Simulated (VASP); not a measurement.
# AlRu (I4/mmm) in VASP: single point with PBEsol

Aim: the single point of AlRu with PBEsol.

Program: VASP 6.6.1. These are calculated values, not measurements. Logs are shortened: lines on timing, memory, paths and dates and some standing lists are left out, and cuts for length are marked.

## Step 1: The cell of the first run

It takes space group I4/mmm (No. 139, tetragonal). Conventional cell: a = 4.209 Å, b = 4.209 Å, c = 5.953 Å, α = 90.00°, β = 90.00°, γ = 90.00°. Within 3.3 Å of Al (site symmetry 4mm) lie 8 Ru at 2.52 to 2.64 Å and 6 Al at 2.78 to 3.18 Å. Ru (site symmetry mmm) has 8 Al at 2.52 to 2.64 Å and 6 Ru at 2.98 Å within 3.3 Å.

## Step 2: Single point, PBEsol (atoms displaced along a vibrational mode)

Input file INCAR:

```
SYSTEM = AlRu
  PREC = Accurate
  ENCUT = 520
  EDIFF = 1E-6
  ISMEAR = 0
  SIGMA = 0.15
  LREAL = .False.
  LASPH = .True.
  NELM = 80
  ALGO = Fast
  ISIF = 2
  LWAVE = .False.
  LCHARG = .True.
  GGA = PS
  LELF = .True.
  LVHAR = .True.
  NBANDS = 25
```

Input file KPOINTS:

```
Automatic mesh
0
Gamma
  18 18 18
  0 0 0
```

Input file POSCAR:

```
AlRu
1.0
   -2.9764078218      0.0000000000     -2.9764078218
    0.0000000000     -2.9764078218     -2.9764078218
   -2.9764078218     -2.9764078218      0.0000000000
Al Ru
2 2
Direct
    0.0167987732     -0.0167987732     -0.0167987732
    0.4832012268      0.5167987732      0.5167987732
    0.2500000000      0.2500000000      0.2500000000
    0.7500000000      0.7500000000      0.7500000000
```

Potentials or basis: VASP PAW PBE potentials, release 64 (Al, Ru_pv).

Run with:

```
cat potpaw_PBE.64/Al/POTCAR potpaw_PBE.64/Ru_pv/POTCAR > POTCAR
mpirun -np 1 vasp_std > vasp.out
```

OUTCAR:

```text
SYSTEM = AlRu
   PREC = Accurate
   ENCUT = 520
   EDIFF = 1E-6
   ISMEAR = 0
   LREAL = .False.
   LASPH = .True.
   NELM = 80
   ISIF = 2
   GGA = PS

 ion  position               nearest neighbor table
   1  0.017  0.983  0.983-   4 2.52   3 2.52   3 2.52   4 2.52   4 2.64   4 2.64   3 2.64   3 2.64
                             2 2.78   2 2.98   2 2.98   2 2.98   2 2.98   2 3.18
   2  0.483  0.517  0.517-   3 2.52   3 2.52   4 2.52   4 2.52   3 2.64   4 2.64   4 2.64   3 2.64
                             1 2.78   1 2.98   1 2.98   1 2.98   1 2.98   1 3.18
   3  0.250  0.250  0.250-   1 2.52   1 2.52   2 2.52   2 2.52   2 2.64   1 2.64   1 2.64   2 2.64
                             4 2.98   4 2.98   4 2.98   4 2.98   4 2.98   4 2.98
   4  0.750  0.750  0.750-   2 2.52   1 2.52   2 2.52   1 2.52   2 2.64   1 2.64   1 2.64   2 2.64
                             3 2.98   3 2.98   3 2.98   3 2.98   3 2.98   3 2.98

  LATTYP: Found a face centered cubic cell.
 ALAT       =     5.9528156436

  Lattice vectors:

 A1 = (  -2.9764078218,   0.0000000000,  -2.9764078218)
 A2 = (   0.0000000000,  -2.9764078218,  -2.9764078218)
 A3 = (  -2.9764078218,  -2.9764078218,   0.0000000000)

Analysis of symmetry for initial positions (statically):
=====================================================================
 Subroutine PRICEL returns:
 Original cell was already a primitive cell.

 Routine SETGRP: Setting up the symmetry group for a
 face centered cubic supercell.

 Subroutine GETGRP returns: Found 16 space group operations
 (whereof  8 operations were pure point group operations)
 out of a pool of 48 trial point group operations.

The static configuration has the point symmetry C_4v.
 The point group associated with its full space group is D_4h.

Analysis of symmetry for dynamics (positions and initial velocities):
=====================================================================
 Subroutine PRICEL returns:
 Original cell was already a primitive cell.

 Routine SETGRP: Setting up the symmetry group for a
 face centered cubic supercell.

 Subroutine GETGRP returns: Found 16 space group operations
 (whereof  8 operations were pure point group operations)
 out of a pool of 48 trial point group operations.

The dynamic configuration has the point symmetry C_4v.
 The point group associated with its full space group is D_4h.

 Subroutine INISYM returns: Found 16 space group operations
 (whereof  8 operations are pure point group operations),
 and found     1 'primitive' translations

----------------------------------------------------------------------------------------

                                     Primitive cell

  volume of cell :      52.7360

  direct lattice vectors                    reciprocal lattice vectors
    -2.976407822  0.000000000 -2.976407822    -0.167987732  0.167987732 -0.167987732
     0.000000000 -2.976407822 -2.976407822     0.167987732 -0.167987732 -0.167987732
    -2.976407822 -2.976407822  0.000000000    -0.167987732 -0.167987732  0.167987732

  length of vectors
     4.209276309  4.209276309  4.209276309     0.290963287  0.290963287  0.290963287

  position of ions in fractional coordinates (direct lattice)
     0.016798773  0.983201227  0.983201227
     0.483201227  0.516798773  0.516798773
     0.250000000  0.250000000  0.250000000
     0.750000000  0.750000000  0.750000000

  ion indices of the primitive-cell ions
   primitive index   ion index
                 1           1
                 2           2
                 3           3
                 4           4

----------------------------------------------------------------------------------------

 KPOINTS: Automatic mesh

Automatic generation of k-mesh.
 Grid dimensions read from file:
 generate k-points for:   18   18   18

 Generating k-lattice:

  Cartesian coordinates                     Fractional coordinates (reciprocal lattice)
    -0.009332652  0.009332652 -0.009332652     0.055555556  0.000000000  0.000000000
     0.009332652 -0.009332652 -0.009332652     0.000000000  0.055555556  0.000000000
    -0.009332652 -0.009332652  0.009332652     0.000000000  0.000000000  0.055555556

  Length of vectors
     0.016164627  0.016164627  0.016164627

  Shift w.r.t. Gamma in fractional coordinates (k-lattice)
     0.000000000  0.000000000  0.000000000

 Subroutine IBZKPT returns following result:
 ===========================================

 Found    480 irreducible k-points:

 Following reciprocal coordinates:
            Coordinates               Weight
  0.000000  0.000000  0.000000      1.000000
  0.055556  0.000000  0.000000      8.000000
  0.111111  0.000000  0.000000      8.000000
  0.166667  0.000000  0.000000      8.000000
  0.222222  0.000000  0.000000      8.000000
  0.277778  0.000000  0.000000      8.000000
[... 16 lines left out ...]
  0.388889  0.055556  0.000000     16.000000
  0.000000  0.388889  0.055556      8.000000
 [... further k-points ...]
   k-points           NKPTS =    480   k-points in BZ     NKDIM =    480   number of bands    NBANDS=     25
   number of dos      NEDOS =    301   number of ions     NIONS =      4
   total plane-waves  NPLWV =  32768
   dimension x,y,z NGX =    32 NGY =   32 NGZ =   32
   dimension x,y,z NGXF=    64 NGYF=   64 NGZF=   64
   ions per type =               2   2
   NGX,Y,Z   is equivalent  to a cutoff of  12.64, 12.64, 12.64 a.u.
   NGXF,Y,Z  is equivalent  to a cutoff of  25.28, 25.28, 25.28 a.u.
 SYSTEM =  AlRu
   PREC   = accura    normal or accurate (medium, high low for compatibility)
   ISTART =      0    job   : 0-new  1-cont  2-samecut
   ICHARG =      2    charge: 1-file 2-atom 10-const
   ISPIN  =      1    spin polarized calculation?
   LNONCOLLINEAR =      F non collinear calculations
   LSORBIT =      F    spin-orbit coupling
   LASPH  =      T    aspherical Exc in radial PAW
   ENCUT  =  520.0 eV  38.22 Ry    6.18 a.u.   7.83  7.83  7.83*2*pi/ulx,y,z
   NELM   =     80;   NELMIN=  2; NELMDL= -5     # of ELM steps
   EDIFF  = 0.1E-05   stopping-criterion for ELM
   LREAL  =      F    real-space projection
   EDIFFG = 0.1E-04   stopping-criterion for IOM
   NSW    =      0    number of steps for IOM
   IBRION =     -1    ionic relax: 0-MD 1-quasi-New 2-CG
   NFREE  =      0    steps in history (QN), initial steepest desc. (CG)
   ISIF   =      2    stress and relaxation
   ISYM   =      2    0-nonsym 1-usesym 2-fastsym
   POTIM  = 0.5000    time-step for ionic-motion
   TEBEG  =    0.0;   TEEND  =   0.0 temperature during run
   PSTRESS=    0.0 pullay stress
   NELECT =      34.0000    total number of electrons
   NUPDOWN=      -1.0000    fix difference up-down
   EMIN   =  10.00;   EMAX   =-10.00  energy-range for DOS
   EFERMI =   0.00;   METHOD = LEGACY
   ISMEAR =     0;   SIGMA  =   0.15  broadening in eV -4-tet -1-fermi 0-gaus
   EFERMI_NEDOS =   21; number of points for ismear=-14 and -15
   IALGO  =     68    algorithm
   IMIX   =      4    mixing-type and parameters
     AMIX     =   0.40;   BMIX     =  1.00
     AMIX_MAG =   1.60;   BMIX_MAG =  1.00
  volume/ion in A,a.u.               =      13.18        88.97
  Fermi-wavevector in a.u.,A,eV,Ry     =   1.414269  2.672581 27.213787  2.000157
  Thomas-Fermi vector in A             =   2.535829
   LORBIT       =      0    0 simple, 1 ext, 2 COOP (PROOUT), +10 PAW based schemes
   GGA     = PS    functional components
   LHFCALC =     F    Hartree Fock is set to
   AEXX    =    0.0000 exact exchange contribution
   IVDW    =     0    specifies the selected vdW correction
   LEPSILON=     F    determine dielectric tensor
   LRPA    =     F    only Hartree local field effects (RPA)
 non-spin polarized calculation
 RMM-DIIS sequential band-by-band and
 Gauss-broadening in eV      SIGMA  =   0.15
  energy-cutoff  :      520.00
  volume of cell :       52.74
 maximum number of plane-waves:      1435
   NGX = 15   NGY = 15   NGZ = 15

 number of electron      33.9999999 magnetization

 Free energy of the ion-electron system (eV)
  ---------------------------------------------------
  ext. energy  EPLUGINS =         0.00000000
  ---------------------------------------------------
  free energy    TOTEN  =       -30.93719756 eV

  energy without entropy =      -30.90187762  energy(sigma->0) =      -30.91953759

 E-fermi :  10.8119     XC(G=0): -12.7622

 val. band max:       10.8117066789   @ k =   0.3889   0.1667   0.0000
 cond. band min:      10.8124419527   @ k =   0.0000  -0.0556   0.0556
 fundamental gap:      0.0007352738
 Fermi energy:        10.8119427016

 k-point     1 :       0.0000    0.0000    0.0000
  band No.  band energies     occupation
      1     -31.0883      2.00000
      2     -31.0883      2.00000
      3     -31.0792      2.00000
      4     -30.9092      2.00000
      5     -30.9061      2.00000
      6     -30.9061      2.00000
[... 17 lines left out ...]
     24      17.0552      0.00000
     25      19.4571      0.00000

 k-point     2 :       0.0556    0.0000    0.0000
  band No.  band energies     occupation
      1     -31.0872      2.00000
      2     -31.0871      2.00000
      3     -31.0780      2.00000
      4     -30.9107      2.00000
      5     -30.9076      2.00000
      6     -30.9074      2.00000
[... 17 lines left out ...]
     24      17.0374      0.00000
     25      19.5110      0.00000

 k-point     3 :       0.1111    0.0000    0.0000
  band No.  band energies     occupation
      1     -31.0840      2.00000
      2     -31.0836      2.00000
      3     -31.0744      2.00000
      4     -30.9150      2.00000
      5     -30.9117      2.00000
      6     -30.9112      2.00000
[... 17 lines left out ...]
     24      17.0248      0.00000
     25      19.7203      0.00000

 k-point     4 :       0.1667    0.0000    0.0000
  band No.  band energies     occupation
      1     -31.0790      2.00000
      2     -31.0781      2.00000
      3     -31.0686      2.00000
      4     -30.9220      2.00000
      5     -30.9182      2.00000
      6     -30.9172      2.00000
[... 17 lines left out ...]
     24      17.0355      0.00000
     25      19.9450      0.00000

 k-point     5 :       0.2222    0.0000    0.0000
  band No.  band energies     occupation
      1     -31.0722      2.00000
      2     -31.0707      2.00000
      3     -31.0606      2.00000
      4     -30.9314      2.00000
      5     -30.9268      2.00000
      6     -30.9252      2.00000
[... 17 lines left out ...]
     24      17.0721      0.00000
     25      20.3274      0.00000

 k-point     6 :       0.2778    0.0000    0.0000
  band No.  band energies     occupation
      1     -31.0641      2.00000
      2     -31.0617      2.00000
      3     -31.0507      2.00000
      4     -30.9429      2.00000
      5     -30.9369      2.00000
      6     -30.9348      2.00000
[... 17 lines left out ...]
     24      17.1328      0.00000
     25      20.5855      0.00000
[... 393 lines left out ...]
 k-point    21 :       0.3333    0.0556    0.0000
  band No.  band energies     occupation
      1     -31.0695      2.00000
      2     -31.0545      2.00000
      3     -31.0336      2.00000
      4     -30.9670      2.00000
      5     -30.9391      2.00000
      6     -30.9305      2.00000
[... 17 lines left out ...]
     24      17.4350      0.00000
     25      20.2252      0.00000

 k-point    22 :       0.0000    0.3333    0.0556
  band No.  band energies     occupation
      1     -31.0673      2.00000
      2     -31.0649      2.00000
      3     -31.0194      2.00000
      4     -30.9756      2.00000
      5     -30.9347      2.00000
      6     -30.9323      2.00000
[... 17 lines left out ...]
     24      17.4448      0.00000
     25      20.2570      0.00000

 k-point    23 :       0.3889    0.0556    0.0000
  band No.  band energies     occupation
      1     -31.0622      2.00000
      2     -31.0433      2.00000
      3     -31.0229      2.00000
      4     -30.9785      2.00000
      5     -30.9515      2.00000
      6     -30.9393      2.00000
[... 17 lines left out ...]
     24      17.4808      0.00000
     25      20.5414      0.00000

 k-point    24 :       0.0000    0.3889    0.0556
  band No.  band energies     occupation
      1     -31.0583      2.00000
      2     -31.0550      2.00000
      3     -31.0050      2.00000
      4     -30.9909      2.00000
      5     -30.9457      2.00000
      6     -30.9426      2.00000
[... 17 lines left out ...]
     24      17.4780      0.00000
     25      20.5767      0.00000

 [... further k-points ...]

------------------------ aborting loop because EDIFF is reached ----------------------------------------

  FORCE on cell =-STRESS in cart. coord.  units (eV):
  Direction    XX          YY          ZZ          XY          YZ          ZX
  --------------------------------------------------------------------------------------
  -------------------------------------------------------------------------------------
  Total        0.3092077      0.4064749      0.3092077     -0.0000000      0.0000000      0.0000000
  in kB        9.3940653     12.3491472      9.3940653     -0.0000000      0.0000000      0.0000000
  external PRESSURE =      10.3790926 kB  Pullay stress =       0.0000000 kB

 VOLUME and BASIS-vectors are now :
 -----------------------------------------------------------------------------
  energy-cutoff  :      520.00
  volume of cell :       52.74
      direct lattice vectors                 reciprocal lattice vectors
    -2.976407822  0.000000000 -2.976407822    -0.167987732  0.167987732 -0.167987732
     0.000000000 -2.976407822 -2.976407822     0.167987732 -0.167987732 -0.167987732
    -2.976407822 -2.976407822  0.000000000    -0.167987732 -0.167987732  0.167987732

 POSITION                                       TOTAL-FORCE (eV/Angst)
 -----------------------------------------------------------------------------------
     -2.97641     -5.85282     -2.97641         0.000000     -1.213094      0.000000
     -2.97641     -3.07641     -2.97641         0.000000      1.213094      0.000000
     -1.48820     -1.48820     -1.48820        -0.000000     -0.000000     -0.000000
     -4.46461     -4.46461     -4.46461         0.000000      0.000000      0.000000
 -----------------------------------------------------------------------------------
    total drift:                                0.000000      0.000000     -0.000000

  FREE ENERGIE OF THE ION-ELECTRON SYSTEM (eV)
  ---------------------------------------------------
  free  energy   TOTEN  =       -30.9371975626 eV

  energy  without entropy=      -30.9018776183  energy(sigma->0) =      -30.91953759
```

It took 3.9 min on 1 thread of Intel Xeon 6975P-C (Granite Rapids), shared host; peak memory 0.59 GiB.

What came out:

| Property | Result |
| --- | --- |
| Free energy | -30.9372 eV |
| Pressure | 1.0 GPa |
| Largest force | 1.213 eV/Å |
| Band gap on the k mesh | zero (bands 17 and 18 overlap by 2.78 eV) |

Forces on the atoms (eV/Å):
```
Al   0.000 -1.213  0.000
Al   0.000  1.213  0.000
Ru   0.000  0.000  0.000
Ru   0.000  0.000  0.000
```

Caveat: the cell differs from its parent crystal (atoms displaced along a vibrational mode); the PAW data sets were made with another functional, which shifts forces and pressure a little.
